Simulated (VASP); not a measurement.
# Be3ReH (Pmmm) in VASP: single point with PBE

Aim: the single point of Be3ReH with PBE.

Program: VASP 6.6.1. These are calculated values, not measurements. Logs are shortened: lines on timing, memory, paths and dates and some standing lists are left out, and cuts for length are marked.

**1. The cell of the first run**

Symmetry: Pmmm, No. 47, orthorhombic system. The conventional cell has a = 2.479 Å, b = 3.134 Å, c = 11.679 Å, α = 90.00°, β = 90.00°, γ = 90.00°. Be (site symmetry mmm) has 10 Be at 2.30 to 2.48 Å and 2 Re at 2.63 Å within 3.0 Å. Be (site symmetry mmm) has 10 Be at 2.27 to 2.48 Å and 2 H at 2.29 Å within 3.0 Å. Within 3.0 Å of Be (site symmetry mm2) lie 7 Be at 2.28 to 2.48 Å and 4 Re at 2.49 Å and 2 H at 2.71 Å. Within 2.8 Å of Be (site symmetry mm2) lie 7 Be at 2.15 to 2.48 Å and 4 H at 2.34 Å and 2 Re at 2.47 Å. Within 2.5 Å of Re (site symmetry mm2) lie 2 H at 1.82 Å and 6 Be at 2.47 to 2.49 Å and 2 Re at 2.48 Å. Within 2.5 Å of H (site symmetry mm2) lie 2 Re at 1.82 Å and 5 Be at 2.29 to 2.34 Å and 2 H at 2.48 Å.

**2. Single point, PBE, collinear spin**

Contents of INCAR:

```
PREC = Accurate ; ENCUT = 560
EDIFF = 1E-6 ; ISMEAR = 0
SIGMA = 0.1 ; LREAL = F
LASPH = T ; NELM = 200
ALGO = Normal ; ISIF = 2
LWAVE = F ; LCHARG = F
ISPIN = 2 ; MAGMOM = 0 0 0 0 0 0 1 1 0 0
LORBIT = 11 ; LMAXMIX = 4
GGA = PE ; NBANDS = 37
GGA_COMPAT = F
```

Contents of KPOINTS:

```
Automatic mesh
0
Gamma
  8 6 2
```

Contents of POSCAR:

```
Be3ReH
1.0
    2.4790960868      0.0000000000      0.0000000000
    0.0000000000      3.1335867435      0.0000000000
    0.0000000000      0.0000000000     11.6793588881
Be Re H
6 2 2
Direct
    0.5000000000      0.5000000000      0.5000000000
    0.5000000000      0.0000000000      0.0000000000
    0.0000000000      0.0000000000      0.5974470178
    0.0000000000      0.5000000000      0.0920382114
    0.0000000000      0.0000000000      0.4025529822
    0.0000000000      0.5000000000      0.9079617886
    0.5000000000      0.5000000000      0.7253224302
    0.5000000000      0.5000000000      0.2746775698
    0.5000000000      0.0000000000      0.8037792886
    0.5000000000      0.0000000000      0.1962207114
```

Potentials or basis: VASP PAW PBE potentials, release 64 (Be, Re_sv_GW, H).

Started as:

```
> cat potpaw_PBE.64/Be/POTCAR potpaw_PBE.64/Re_sv_GW/POTCAR potpaw_PBE.64/H/POTCAR > POTCAR
> mpirun -np 1 vasp_std > vasp.out
```

OUTCAR:

```text
PREC = Accurate
   ENCUT = 560
   EDIFF = 1E-6
   ISMEAR = 0
   LREAL = F
   LASPH = T
   NELM = 200
   ISIF = 2
   ISPIN = 2
   LORBIT = 11
   GGA = PE

 ion  position               nearest neighbor table
   1  0.500  0.500  0.500-   3 2.30   5 2.30   3 2.30   5 2.30   3 2.30   5 2.30   3 2.30   5 2.30
                             7 2.63   8 2.63
   2  0.500  0.000  0.000-   4 2.27   6 2.27   4 2.27   6 2.27   4 2.27   6 2.27   4 2.27   6 2.27

   3  0.000  0.000  0.597-   5 2.28   1 2.30   1 2.30   1 2.30   1 2.30   7 2.49   7 2.49   7 2.49
                             7 2.49
   4  0.000  0.500  0.092-   6 2.15   2 2.27   2 2.27   2 2.27   2 2.27   8 2.47   8 2.47
   5  0.000  0.000  0.403-   3 2.28   1 2.30   1 2.30   1 2.30   1 2.30   8 2.49   8 2.49   8 2.49
                             8 2.49
   6  0.000  0.500  0.908-   4 2.15   2 2.27   2 2.27   2 2.27   2 2.27   7 2.47   7 2.47
   7  0.500  0.500  0.725-   9 1.82   9 1.82   6 2.47   6 2.47   3 2.49   3 2.49   3 2.49   3 2.49
                             1 2.63
   8  0.500  0.500  0.275-  10 1.82  10 1.82   4 2.47   4 2.47   5 2.49   5 2.49   5 2.49   5 2.49
                             1 2.63
   9  0.500  0.000  0.804-   7 1.82   7 1.82
  10  0.500  0.000  0.196-   8 1.82   8 1.82

  LATTYP: Found a simple orthorhombic cell.
 ALAT       =     2.4790960868
 B/A-ratio  =     1.2640037472
 C/A-ratio  =     4.7111360267

  Lattice vectors:

 A1 = (   2.4790960868,   0.0000000000,   0.0000000000)
 A2 = (   0.0000000000,   3.1335867435,   0.0000000000)
 A3 = (   0.0000000000,   0.0000000000,  11.6793588881)

Analysis of symmetry for initial positions (statically):
=====================================================================
 Subroutine PRICEL returns:
 Original cell was already a primitive cell.

 Routine SETGRP: Setting up the symmetry group for a
 simple orthorhombic supercell.

 Subroutine GETGRP returns: Found  8 space group operations
 (whereof  8 operations were pure point group operations)
 out of a pool of  8 trial point group operations.

The static configuration has the point symmetry D_2h.

Analysis of symmetry for dynamics (positions and initial velocities):
=====================================================================
 Subroutine PRICEL returns:
 Original cell was already a primitive cell.

 Routine SETGRP: Setting up the symmetry group for a
 simple orthorhombic supercell.

 Subroutine GETGRP returns: Found  8 space group operations
 (whereof  8 operations were pure point group operations)
 out of a pool of  8 trial point group operations.

The dynamic configuration has the point symmetry D_2h.

Analysis of structural, dynamic, and magnetic symmetry:
=====================================================================
 Subroutine PRICEL returns:
 Original cell was already a primitive cell.

 Routine SETGRP: Setting up the symmetry group for a
 simple orthorhombic supercell.

 Subroutine GETGRP returns: Found  8 space group operations
 (whereof  8 operations were pure point group operations)
 out of a pool of  8 trial point group operations.

The overall configuration has the point symmetry D_2h.

 Subroutine INISYM returns: Found  8 space group operations
 (whereof  8 operations are pure point group operations),
 and found     1 'primitive' translations

----------------------------------------------------------------------------------------

                                     Primitive cell

  volume of cell :      90.7307

  direct lattice vectors                    reciprocal lattice vectors
     2.479096087  0.000000000  0.000000000     0.403372828  0.000000000  0.000000000
     0.000000000  3.133586743  0.000000000     0.000000000  0.319123127  0.000000000
     0.000000000  0.000000000 11.679358888     0.000000000  0.000000000  0.085621138

  length of vectors
     2.479096087  3.133586743 11.679358888     0.403372828  0.319123127  0.085621138

  position of ions in fractional coordinates (direct lattice)
     0.500000000  0.500000000  0.500000000
     0.500000000  0.000000000  0.000000000
     0.000000000  0.000000000  0.597447018
[... 87 lines left out ...]
   LNONCOLLINEAR =      F non collinear calculations
   LSORBIT =      F    spin-orbit coupling
   LASPH  =      T    aspherical Exc in radial PAW
   ENCUT  =  560.0 eV  41.16 Ry    6.42 a.u.   4.78  6.05 22.54*2*pi/ulx,y,z
   NELM   =    200;   NELMIN=  2; NELMDL= -5     # of ELM steps
   EDIFF  = 0.1E-05   stopping-criterion for ELM
   LREAL  =      F    real-space projection
   EDIFFG = 0.1E-04   stopping-criterion for IOM
   NSW    =      0    number of steps for IOM
   IBRION =     -1    ionic relax: 0-MD 1-quasi-New 2-CG
   NFREE  =      0    steps in history (QN), initial steepest desc. (CG)
   ISIF   =      2    stress and relaxation
   ISYM   =      2    0-nonsym 1-usesym 2-fastsym
   POTIM  = 0.5000    time-step for ionic-motion
   TEBEG  =    0.0;   TEEND  =   0.0 temperature during run
   PSTRESS=    0.0 pullay stress
   NELECT =      44.0000    total number of electrons
   NUPDOWN=      -1.0000    fix difference up-down
   EMIN   =  10.00;   EMAX   =-10.00  energy-range for DOS
   EFERMI =   0.00;   METHOD = LEGACY
   ISMEAR =     0;   SIGMA  =   0.10  broadening in eV -4-tet -1-fermi 0-gaus
   EFERMI_NEDOS =   21; number of points for ismear=-14 and -15
   IALGO  =     38    algorithm
   IMIX   =      4    mixing-type and parameters
     AMIX     =   0.40;   BMIX     =  1.00
     AMIX_MAG =   1.60;   BMIX_MAG =  1.00
  volume/ion in A,a.u.               =       9.07        61.23
  Fermi-wavevector in a.u.,A,eV,Ry     =   1.286198  2.430561 22.508176  1.654304
  Thomas-Fermi vector in A             =   2.418286
   LORBIT       =     11    0 simple, 1 ext, 2 COOP (PROOUT), +10 PAW based schemes
   GGA     = PE    functional components
   LHFCALC =     F    Hartree Fock is set to
   AEXX    =    0.0000 exact exchange contribution
   IVDW    =     0    specifies the selected vdW correction
   LEPSILON=     F    determine dielectric tensor
   LRPA    =     F    only Hartree local field effects (RPA)
 spin polarized calculation
 Gauss-broadening in eV      SIGMA  =   0.10
  energy-cutoff  :      560.00
  volume of cell :       90.73
 maximum number of plane-waves:      2780
 NGX is ok and might be reduce to    20

 number of electron      44.0000004 magnetization       0.0000009

 Free energy of the ion-electron system (eV)
  ---------------------------------------------------
  ext. energy  EPLUGINS =         0.00000000
  ---------------------------------------------------
  free energy    TOTEN  =       -54.88755861 eV

  energy without entropy =      -54.86818944  energy(sigma->0) =      -54.87787403

 E-fermi :   7.8030     XC(G=0): -11.4438

 val. band max:        7.8029263285   @ k =   0.5000   0.5000   0.5000
 cond. band min:       7.8079142552   @ k =   0.0000   0.3333   0.5000
 fundamental gap:      0.0049879266
 Fermi energy:         7.8030258821

 spin component 1

 k-point     1 :       0.0000    0.0000    0.0000
  band No.  band energies     occupation
      1     -72.2547      1.00000
      2     -72.2546      1.00000
      3     -34.0943      1.00000
      4     -34.0941      1.00000
      5     -34.0887      1.00000
      6     -34.0885      1.00000
[... 877 lines left out ...]
     33      15.1766      0.00000
     34      16.0673      0.00000

 [... further k-points ...]

 spin component 2

 k-point     1 :       0.0000    0.0000    0.0000
  band No.  band energies     occupation
      1     -72.2547      1.00000
      2     -72.2546      1.00000
      3     -34.0944      1.00000
      4     -34.0941      1.00000
      5     -34.0887      1.00000
      6     -34.0886      1.00000
[... 877 lines left out ...]
     33      15.1766      0.00000
     34      16.0674      0.00000

 [... further k-points ...]

 [bands above 34 left out]

------------------------ aborting loop because EDIFF is reached ----------------------------------------

  FORCE on cell =-STRESS in cart. coord.  units (eV):
  Direction    XX          YY          ZZ          XY          YZ          ZX
  --------------------------------------------------------------------------------------
  -------------------------------------------------------------------------------------
  Total       -0.1929609     -0.2421541     -0.3134345      0.0000000      0.0000000      0.0000000
  in kB       -3.4074210     -4.2761044     -5.5348176      0.0000000      0.0000000      0.0000000
  external PRESSURE =      -4.4061143 kB  Pullay stress =       0.0000000 kB

 VOLUME and BASIS-vectors are now :
 -----------------------------------------------------------------------------
  energy-cutoff  :      560.00
  volume of cell :       90.73
      direct lattice vectors                 reciprocal lattice vectors
     2.479096087  0.000000000  0.000000000     0.403372828  0.000000000  0.000000000
     0.000000000  3.133586743  0.000000000     0.000000000  0.319123127  0.000000000
     0.000000000  0.000000000 11.679358888     0.000000000  0.000000000  0.085621138

 POSITION                                       TOTAL-FORCE (eV/Angst)
 -----------------------------------------------------------------------------------
      1.23955      1.56679      5.83968         0.000000      0.000000     -0.000000
      1.23955      0.00000      0.00000         0.000000      0.000000     -0.000000
      0.00000      0.00000      6.97780         0.000000      0.000000      0.007916
      0.00000      1.56679      1.07495         0.000000      0.000000     -0.006677
      0.00000      0.00000      4.70156         0.000000      0.000000     -0.007916
      0.00000      1.56679     10.60441         0.000000      0.000000      0.006677
      1.23955      1.56679      8.47130         0.000000      0.000000     -0.021203
      1.23955      1.56679      3.20806         0.000000      0.000000      0.021203
      1.23955      0.00000      9.38763         0.000000      0.000000     -0.000275
      1.23955      0.00000      2.29173         0.000000      0.000000      0.000275
 -----------------------------------------------------------------------------------
    total drift:                                0.000000      0.000000      0.000000

  FREE ENERGIE OF THE ION-ELECTRON SYSTEM (eV)
  ---------------------------------------------------
  free  energy   TOTEN  =       -54.8875586094 eV

  energy  without entropy=      -54.8681894408  energy(sigma->0) =      -54.87787403

 total charge

# of ion       s       p       d       f       tot
--------------------------------------------------
    1        0.390   0.635   0.000   0.000   1.025
    2        0.407   0.628   0.000   0.000   1.035
    3        0.412   0.707   0.000   0.000   1.118
    4        0.416   0.639   0.000   0.000   1.055
    5        0.412   0.707   0.000   0.000   1.118
    6        0.416   0.639   0.000   0.000   1.055
    7        3.548   6.047   4.227   0.052  13.874
    8        3.548   6.047   4.227   0.052  13.874
    9        0.526   0.030   0.000   0.000   0.556
   10        0.526   0.030   0.000   0.000   0.556
--------------------------------------------------
tot         10.599  16.109   8.455   0.104  35.267

 magnetization (x)

# of ion       s       p       d       f       tot
--------------------------------------------------
    1       -0.000  -0.000   0.000   0.000  -0.000
    2        0.000   0.000   0.000   0.000   0.000
    3       -0.000  -0.000   0.000   0.000  -0.000
    4        0.000   0.000   0.000   0.000   0.000
    5       -0.000  -0.000   0.000   0.000  -0.000
    6        0.000   0.000   0.000   0.000   0.000
    7        0.000  -0.000   0.000   0.000   0.000
    8        0.000  -0.000   0.000   0.000   0.000
    9       -0.000   0.000   0.000   0.000  -0.000
   10       -0.000   0.000   0.000   0.000  -0.000
--------------------------------------------------
tot          0.000   0.000   0.000   0.000   0.000
```

Run time: 7.1 min. Hardware: 1 thread of AMD EPYC 7R43 (Zen 3), shared host; peak memory 0.36 GiB.

Results:

* Free energy: -54.8876 eV
* Pressure: -0.4 GPa
* Largest force: 0.021 eV/Å
* Band gap on the k mesh: zero (filled and empty bands overlap)
* Net moment: 0.00 μB per cell
* Valence electrons inside the program's atomic spheres: Be 1.02, 1.03, 1.12, 1.05 (each value once); Re 13.87; H 0.56

Forces on the atoms (eV/Å):
```
Be   0.000  0.000  0.000
Be   0.000  0.000  0.000
Be   0.000  0.000  0.008
Be   0.000  0.000 -0.007
Be   0.000  0.000 -0.008
Be   0.000  0.000  0.007
Re   0.000  0.000 -0.021
Re   0.000  0.000  0.021
H    0.000  0.000  0.000
H    0.000  0.000  0.000
```

Levels at points of the mesh, in eV from the Fermi level:
Spin up:
| k point | band 18 | band 19 | band 20 | band 21 | band 22 | band 23 | band 24 | band 25 | band 26 | band 27 |
| --- | --- | --- | --- | --- | --- | --- | --- | --- | --- | --- |
| (0.00, 0.00, 0.00) | -2.02 | -1.54 | -0.51 | 0.53 | 1.25 | 1.97 | 2.05 | 2.34 | 2.90 | 2.90 |
| (0.50, 0.00, 0.00) | -2.64 | -2.62 | -2.44 | -1.40 | -0.36 | 0.10 | 0.18 | 0.66 | 3.57 | 4.84 |
| (0.00, 0.50, 0.00) | -3.88 | -2.78 | -2.44 | -2.03 | -0.27 | 1.71 | 1.72 | 1.98 | 2.06 | 2.30 |
| (0.50, 0.50, 0.00) | -2.14 | -1.72 | -1.54 | -0.79 | 0.05 | 0.42 | 1.57 | 1.71 | 2.19 | 2.64 |
| (0.00, 0.00, 0.50) | -1.95 | -1.65 | -0.61 | 0.84 | 1.38 | 1.80 | 1.99 | 2.03 | 2.90 | 2.90 |
| (0.50, 0.00, 0.50) | -2.64 | -2.62 | -2.50 | -1.04 | -0.61 | 0.11 | 0.17 | 0.97 | 3.01 | 4.85 |
| (0.00, 0.50, 0.50) | -3.80 | -3.26 | -2.79 | -1.31 | -0.27 | 1.71 | 1.72 | 1.94 | 2.07 | 2.30 |
| (0.50, 0.50, 0.50) | -2.21 | -1.71 | -1.56 | -0.55 | 0.00 | 0.41 | 1.23 | 1.65 | 2.43 | 2.69 |
Spin down:
| k point | band 20 | band 21 | band 22 | band 23 | band 24 | band 25 |
| --- | --- | --- | --- | --- | --- | --- |
| (0.00, 0.00, 0.00) | -0.51 | 0.53 | 1.25 | 1.97 | 2.05 | 2.34 |
| (0.50, 0.00, 0.00) | -2.44 | -1.40 | -0.36 | 0.10 | 0.18 | 0.66 |
| (0.00, 0.50, 0.00) | -2.44 | -2.03 | -0.27 | 1.71 | 1.72 | 1.98 |
| (0.50, 0.50, 0.00) | -1.54 | -0.79 | 0.05 | 0.42 | 1.57 | 1.71 |
| (0.00, 0.00, 0.50) | -0.61 | 0.84 | 1.38 | 1.80 | 1.99 | 2.03 |
| (0.50, 0.00, 0.50) | -2.50 | -1.04 | -0.61 | 0.11 | 0.17 | 0.97 |
| (0.00, 0.50, 0.50) | -2.79 | -1.31 | -0.27 | 1.71 | 1.72 | 1.94 |
| (0.50, 0.50, 0.50) | -1.56 | -0.55 | 0.00 | 0.41 | 1.23 | 1.65 |

Caveat: spin-orbit coupling is left out, which moves the levels of the heavy elements.
